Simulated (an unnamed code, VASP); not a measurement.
## TiGa4Se in VASP and in the unnamed code

```
Ti Ga Se
1.0
     3.98858    0.00000    0.00000
     0.00000    3.98858    0.00000
     0.00000    0.00000    7.67229
Ti Ga Se
1 4 1
Direct
  0.00000 0.00000 0.00000
  0.50000 0.00000 0.77367
  0.00000 0.50000 0.22633
  0.50000 0.00000 0.22633
  0.00000 0.50000 0.77367
  0.50000 0.50000 0.50000
```

Change from the starting cell: species swapped into the TlBiF4 type (P4/mmm, No. 123).

Alike in both runs: functional PBE; k mesh 10 × 10 × 6; occupations gaussian, width 0.1 eV; no spin polarisation.

The unnamed code relaxed the structure, and its values are those at the end. VASP's run is a single point on that final structure, the one shown.

|  | VASP | unnamed code |
| --- | --- | --- |
| version | VASP 6.6.1 | unnamed code |
| potentials or method | VASP PAW PBE potentials, release 64 (Ti_sv, Ga_d, Se) | scalar-relativistic, plane waves, PAW |
| plane-wave cutoff (eV) | 500 | 420 |
| valence electrons in the cell | 70 | 80 |

|  | VASP | unnamed code | unnamed code less VASP |
| --- | --- | --- | --- |
| gap on the k mesh at the Fermi level (eV) | none | none | - |
| pressure (GPa) | 0.1 | 0.0 | -0.12 |

A gap of «none» marks a metal or a gap that the smearing closes. With one functional, cell and mesh, what is left measures potentials, basis and numerics. VASP's potentials hold 70 valence electrons a cell and the unnamed code's 80, so a difference there can come from the potentials and not from the codes.

How long it took:

- unnamed code: 5.2 min of wall time on 1 thread of an Arm Neoverse N1, started by `dft run input.yaml --threads 1 --pin off --max-ram 2560MiB --backend cpu --events-out ev --progress --plain --runs-dir out`.

Each time is that of a single run on a host shared with other jobs, which can slow it. The unnamed code's time covers its whole relaxation, of 5 steps. The unnamed code was a development build.
